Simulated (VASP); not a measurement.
Write the native input for VASP 6.6.1 that does the following.

| Quantity | Value |
| --- | --- |
| Task | single point |
| Functional | PBEsol |
| Potentials or basis | VASP PAW PBE potentials, release 64 (Ru_pv, Al, H) |
| Cutoff | 520 eV |
| k mesh | 10 × 10 × 1 |
| Occupations | gaussian, width 0.1 eV |
| Spin | no spin polarisation |
| Dipole correction | yes |
| Further INCAR settings | ALGO = Fast; EDIFF = 1e-06; NBANDS = 43 |

The structure of Al3HRu4 lies in POSCAR:

```
Al3HRu4
1.0
    2.9764078218      0.0000000000      0.0000000000
    0.0000000000      2.9764078218      0.0000000000
    0.0000000000      0.0000000000     27.9292234653
Ru Al H
4 3 1
Direct
    0.5000000000      0.5000000000      0.3043407207
    0.5000000000      0.5000000000      0.4109103798
    0.5000000000      0.5000000000      0.5159073996
    0.5000000000      0.5000000000      0.6211691704
    0.0000000000      0.0000000000      0.3576255503
    0.0000000000      0.0000000000      0.4635446716
    0.0000000000      0.0000000000      0.5697003103
    0.0000000000      0.5000000000      0.6543815148
```

The input as run:

INCAR

```
SYSTEM = Al3HRu4
  ALGO = Fast
  DIPOL = 0.5 0.5 0.487
  EDIFF = 1E-6
  ENCUT = 520
  GGA = PS
  IDIPOL = 3
  ISIF = 2
  ISMEAR = 0
  LASPH = .TRUE.
  LCHARG = .FALSE.
  LDIPOL = .TRUE.
  LREAL = .FALSE.
  LWAVE = .FALSE.
  NBANDS = 43
  NELM = 60
  PREC = Accurate
  SIGMA = 0.1
```

KPOINTS

```
k-points
0
G
  10 10 1
  0 0 0
```

Potentials or basis: VASP PAW PBE potentials, release 64 (Ru_pv, Al, H).

The run is started by

```sh
$ cat potpaw_PBE.64/Ru_pv/POTCAR potpaw_PBE.64/Al/POTCAR potpaw_PBE.64/H/POTCAR > POTCAR
$ mpirun -np 1 vasp_std > vasp.out
```

It gave:

The largest force is 0.676 eV/Å and the band gap on the k mesh is zero (bands 33 and 34 overlap by 2.00 eV).

Caveat: the PAW data sets were made with another functional, which shifts forces and pressure a little.

Wall time 23 min on 1 thread of Oxide Virtual Turin-like Processor, with other jobs on the host, peak memory 0.51 GiB.
